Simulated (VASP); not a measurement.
## Ga3Se: single point with PBE+D3(BJ)

The system is Ga3Se.

```
CELL_PARAMETERS angstrom
4.85333 0.00000 0.00000
0.00000 4.85333 0.00000
0.00000 0.00000 3.43131
ATOMIC_POSITIONS crystal
Ga 0.00000 0.50000 0.50000
Ga 0.50000 0.00000 0.50000
Ga 0.50000 0.50000 0.00000
Se 0.00000 0.00000 0.00000
```

This cell differs from its parent crystal: ratio of the length along z to the lengths across it x 0.707, volume and fractional coordinates fixed.

```
Program             : VASP 6.6.1
Task                : single point
Functional          : PBE
Dispersion          : D3(BJ)
Potentials or basis : VASP PAW PBE potentials, release 64 (Ga_d, Se)
Cutoff              : 520 eV
k mesh              : 12 × 12 × 12
Occupations         : gaussian, width 0.15 eV
Spin                : no spin polarisation
```

```yaml
Pressure: -1.9 GPa
Band_gap_on_the_k_mesh: zero (an odd number of electrons rules out a gap without spin polarisation)
Dispersion_energy_per_atom: -0.316 eV
```

Stress tensor (GPa, compression positive):
```
-3.23  0.00  0.00
 0.00 -3.23  0.00
 0.00  0.00  0.89
```

Levels at points of the mesh, in eV from the Fermi level:
```
           k point  band 20  band 21  band 22  band 23  band 24  band 25  band 26  band 27
(0.00, 0.00, 0.00)    -4.55    -0.99    -0.72     0.18     0.18     3.92     5.25     5.26
(0.50, 0.00, 0.00)    -3.52    -1.81    -0.57     0.83     2.67     3.20     4.39     4.82
(0.50, 0.50, 0.00)    -0.27     0.66     0.66     1.59     4.58     4.79     4.79     5.00
(0.00, 0.00, 0.50)    -2.56    -2.46    -1.98    -0.10    -0.05    -0.05     3.14     3.14
(0.50, 0.00, 0.50)    -2.19    -1.54    -1.45    -1.35     0.33     1.40     1.54     1.70
(0.50, 0.50, 0.50)    -4.53    -4.53    -4.52    -3.42     2.66     2.66     5.88     6.64
```

Run time: 120 s on 1 thread of Intel(R) Xeon(R) 6975P-C (Granite Rapids) (shared host), peak memory 0.48 GiB.
